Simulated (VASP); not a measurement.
Here is a VASP 6.6.1 calculation.

File INCAR:

```
PREC = Accurate ; ENCUT = 600
EDIFF = 1E-6 ; ISMEAR = 0
SIGMA = 0.1 ; LREAL = F
LASPH = T ; NELM = 60
ALGO = Normal ; ISIF = 3
LWAVE = F ; LCHARG = F
GGA = PE ; IBRION = 2
NSW = 90 ; EDIFFG = -0.04
```

KPOINTS

```
regular mesh
0
Gamma
  6 6 2
```

The input POSCAR:

```
InAs
1.0
    4.1708742900      0.0000000000      0.0000000000
   -2.0854371400      3.6120830900      0.0000000000
    0.0000000000      0.0000000000      9.1343490900
In As
3 3
Direct
    0.0000000000      0.5000000000      0.1666666700
    0.5000000000      0.5000000000      0.8333333300
    0.5000000000      0.0000000000      0.5000000000
    0.5000000000      0.5000000000      0.3333333300
    0.5000000000      0.0000000000      0.0000000000
    0.0000000000      0.5000000000      0.6666666700
```

Potentials or basis: VASP PAW PBE potentials, release 64 (In_d, As).

Run with:

```bash
$ cat potpaw_PBE.64/In_d/POTCAR potpaw_PBE.64/As/POTCAR > POTCAR
$ mpirun -np 1 vasp_std > vasp.out
```

Problem. Predict the relaxed volume.

Solution. 26.54 Å³/atom.

Problem. Estimate the space group after relaxing (to 0.1 Å).

Solution. P6_222 (No. 180).

Problem. Estimate the band gap on the k mesh.

Solution. 0.26 eV (least direct gap 0.45 eV).

Stress tensor (GPa, compression positive):
```
-0.07  0.00  0.00
 0.00 -0.07  0.00
 0.00  0.00  0.18
```

Caveat: the volume moved by over 15 % at a fixed basis, so the end points are rough; semilocal functionals underestimate gaps, and a narrow one can read as zero; spin-orbit coupling is left out, which moves the levels of the heavy elements. A k mesh can miss the band edges.

The PBE cell relaxation behind this (6 atoms in its input) took 4.8 min on one MPI rank of Intel Xeon Platinum 8488C (Sapphire Rapids). The host was shared with other jobs, which can slow a run.
